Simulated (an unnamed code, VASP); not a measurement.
Nb in VASP and in the unnamed code

```xyz
3
Lattice="4.6833 0.0000 0.0000 -2.3417 4.0559 0.0000 0.0000 0.0000 12.0092" Properties=species:S:1:pos:R:3 pbc="T T T"
Nb    0.0000    1.3520    5.5000
Nb    0.0000    4.0559    6.0046
Nb    2.3417    2.7039    6.5092
```

Alike in both runs: task single point; functional PBE; k mesh 9 × 9 × 1; occupations fermi-dirac, width 0.08 eV; no spin polarisation.

```csv
,VASP,unnamed code
version,VASP 6.6.1,unnamed code
potentials or method,"VASP PAW PBE potentials, release 64 (Nb_sv), cutoff 520 eV","all-electron LAPW, scalar-relativistic"
```

VASP gave:

```
rms of the force components (eV/Å) : 0.005
```

**Question.** What did the unnamed code give for the same quantities?

**Answer.** rms of the force components (eV/Å): 0.003.

Atom by atom the forces differ by 0.002 eV/Å (rms over components). The unnamed code ran all-electron here, and VASP with PAW potentials. The unnamed code's warnings: vacuum density over bound.

Time and hardware:

|  | VASP | unnamed code |
| --- | --- | --- |
| wall time | not given | 62 s |
| run on | 1 core | 1 thread |
| processor | Intel Xeon 6975P-C (Granite Rapids) | Arm Neoverse V1 |
| launch command | `mpirun -np 1 vasp_std > vasp.out` | `dft run input.yaml --threads 1 --pin off --max-ram 3584MiB --backend cpu --events-out ev --progress --plain --runs-dir out` |

Each time is that of a single run on a host shared with other jobs, which can slow it. A run may also have computed things that aren't shown. The unnamed code was a development build. These times show the scale of the cost.
